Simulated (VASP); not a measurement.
A run of VASP 6.6.1 is set up as follows.

INCAR

```
SYSTEM = Mo
PREC = Accurate
ENCUT = 400
EDIFF = 1E-6
ISMEAR = 1
SIGMA = 0.1
LREAL = .FALSE.
LASPH = .TRUE.
NELM = 120
ALGO = Normal
ISIF = 2
LWAVE = .FALSE.
LCHARG = .FALSE.
LDIPOL = .TRUE.
IDIPOL = 3
DIPOL = 0.5 0.5 0.660
GGA = PE
NBANDS = 36
GGA_COMPAT = .FALSE.
NELMDL = -8
```

KPOINTS

```
Automatic mesh
0
G
  10 10 1
  0 0 0
```

File POSCAR:

```
Mo
1.0
    3.1646185137      0.0000000000      0.0000000000
    0.0000000000      3.1646185137      0.0000000000
    0.0000000000      0.0000000000     25.6866380807
Mo
4
Direct
    0.0000000000      0.0000000000      0.5721604848
    0.5000000000      0.5000000000      0.6283549484
    1.0000000000      0.0000000000      0.6936966546
    0.5000000000      0.5000000000      0.7463324036
```

Potentials or basis: VASP PAW PBE potentials, release 64 (Mo_sv).

Command:

```sh
$ cat potpaw_PBE.64/Mo_sv/POTCAR > POTCAR
$ mpirun -np 1 vasp_std > vasp.out
```

Question: Estimate the largest force.

Answer: 0.878 eV/Å.

Question: Estimate the band gap on the k mesh.

Answer: Zero (bands 28 and 29 overlap by 1.80 eV).

Forces in eV/Å, atoms in the order of the input:
```
Mo   0.000  0.000  0.757
Mo   0.000  0.000 -0.878
Mo   0.000  0.000 -0.058
Mo   0.000  0.000  0.179
```

The PBE single point behind this (4 atoms in its input) took 3.9 min on one MPI rank of AMD EPYC 7R13 (Zen 3). The host was shared with other jobs.
